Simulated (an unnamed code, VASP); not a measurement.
## One calculation of Ga2Te2O, two programs

```
Ga Te O
1.0
    -2.26024   -5.82819    3.07546
    -1.96098    5.66896    2.97812
    -4.06490   -0.05874   -5.94329
Ga Te O
4 4 2
Direct
  0.66695 0.37721 0.98798
  0.14122 0.86962 0.48042
  0.37295 0.64810 0.98397
  0.85696 0.15149 0.48547
  0.96413 0.27390 0.87519
  0.47270 0.78363 0.38742
  0.28482 0.98035 0.88699
  0.77894 0.46160 0.37596
  0.57919 0.57483 0.91809
  0.08213 0.07927 0.41851
```

Change from the starting cell: cell x2, atoms moved at random (sigma 0.05 Å) and cell strained at random (1.5 %), then relaxed without symmetry.

Alike in both runs: task relaxation of cell and atoms; functional PBE; k mesh 2 × 2 × 2; occupations gaussian, width 0.1 eV; no spin polarisation.

|  | VASP | unnamed code |
| --- | --- | --- |
| version | VASP 6.6.1 | unnamed code |
| potentials or method | VASP PAW PBE potentials, release 64 (Ga_d, Te, O) | scalar-relativistic, plane waves, PAW |
| plane-wave cutoff (eV) | 600 | 420 |
| valence electrons in the cell | 88 | 128 |

The unnamed code gave:

```
gap on the k mesh at the Fermi level, each at its own relaxed structure (eV)  : 1.48
relaxed volume (Å³/atom)                                                      : 29.32
relaxed length of the cell vector where the two differ most in proportion (Å) : 6.870
```

Q: What did VASP give for the same quantities?

A: gap on the k mesh at the Fermi level, each at its own relaxed structure (eV): 1.46; relaxed volume (Å³/atom): 29.30; relaxed length of the cell vector where the two differ most in proportion (Å): 6.848.

VASP's potentials hold 88 valence electrons a cell and the unnamed code's 128, so a difference there can come from the potentials and not from the codes.

The k mesh is coarse, so the values compare programs but aren't converged. Neither program's run includes spin-orbit coupling.

Cost of the runs:

- unnamed code: 48 s of wall time on 1 thread of an Intel Xeon Platinum 8488C (Sapphire Rapids), started by `dft run input.yaml --threads 1 --pin off --max-ram 2560MiB --backend cpu --events-out ev --progress --plain --runs-dir out`.

Each run was timed once on a host shared with other jobs, which can slow it. The unnamed code's time covers its whole relaxation, of 6 steps. The unnamed code was a development build.
